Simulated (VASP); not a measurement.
Wanted: the native input for a VASP 6.6.1 run.

```
Task                   : single point
Functional             : PBE
Dispersion             : D3(BJ)
Potentials or basis    : VASP PAW PBE potentials, release 64 (Li_sv)
Cutoff                 : 520 eV
k mesh                 : 2 × 2 × 2
Occupations            : fermi-dirac, width 0.16 eV
Spin                   : no spin polarisation
Dipole correction      : no
Further INCAR settings : LREAL = Auto; ALGO = Normal; EDIFF = 1e-06; NBANDS = 38
```

The structure of Li lies in POSCAR:

```
Li
1.0
    7.0944470000      0.0000000000      0.0000000000
    0.0000000000      7.0944470000      0.0000000000
    0.0000000000      0.0000000000      7.0944470000
Li
16
Direct
   -0.0331104031     -0.0776804732      0.0209177685
    0.5342911153     -0.0465293489      0.0436256695
   -0.0242725050      0.5256646501      0.0171119750
   -0.1292419268     -0.0382552720      0.4028220945
    0.2489552745      0.2698871385      0.2188895061
    0.5182504006      0.5020969217     -0.0291777499
    0.5417194603     -0.0268942738      0.5592543013
    0.7717303406      0.2979795324      0.3006153968
   -0.0539858850      0.5371102216      0.4858165830
    0.2267970992      0.6836050787      0.3251698124
    0.1952090135      0.1604917198      0.6736959202
    0.5244806255      0.3672872600      0.5383929149
    0.5622143629      0.6853106380      0.3021377142
    0.7322487574      0.1831009521      0.8683693035
    0.2189036016      0.7707154624      0.7174766405
    0.6829989709      0.7566199311      0.6656191807
```

These files were run (other wordings do the same):

INCAR

```
SYSTEM = Li
PREC = Accurate
ENCUT = 520
EDIFF = 1E-6
ISMEAR = -1
SIGMA = 0.16
LREAL = Auto
LASPH = .True.
NELM = 80
ALGO = Normal
ISIF = 2
LWAVE = .False.
LCHARG = .False.
GGA = PE
IVDW = 12
NBANDS = 38
```

KPOINTS

```
Automatic mesh
0
Gamma
  2 2 2
  0 0 0
```

Potentials or basis: VASP PAW PBE potentials, release 64 (Li_sv).

The run is started by

```bash
$ cat potpaw_PBE.64/Li_sv/POTCAR > POTCAR
$ mpirun -np 1 vasp_std > vasp.out
```

Results of the run:

- Largest force: 1.828 eV/Å
- Band gap on the k mesh: zero (bands 24 and 25 overlap by 0.67 eV)
- Dispersion energy per atom: -0.154 eV

Caveat: the k points lie up to 0.44 Å⁻¹ apart, too coarse for converged energies and pressures of a metal; forces of over 1 eV/Å act on the atoms, so gaps and moduli don't describe the material at rest.

Run time: 3.1 min on 1 thread of Intel(R) Xeon(R) Platinum 8488C (Sapphire Rapids), on a shared host, peak memory 0.37 GiB.
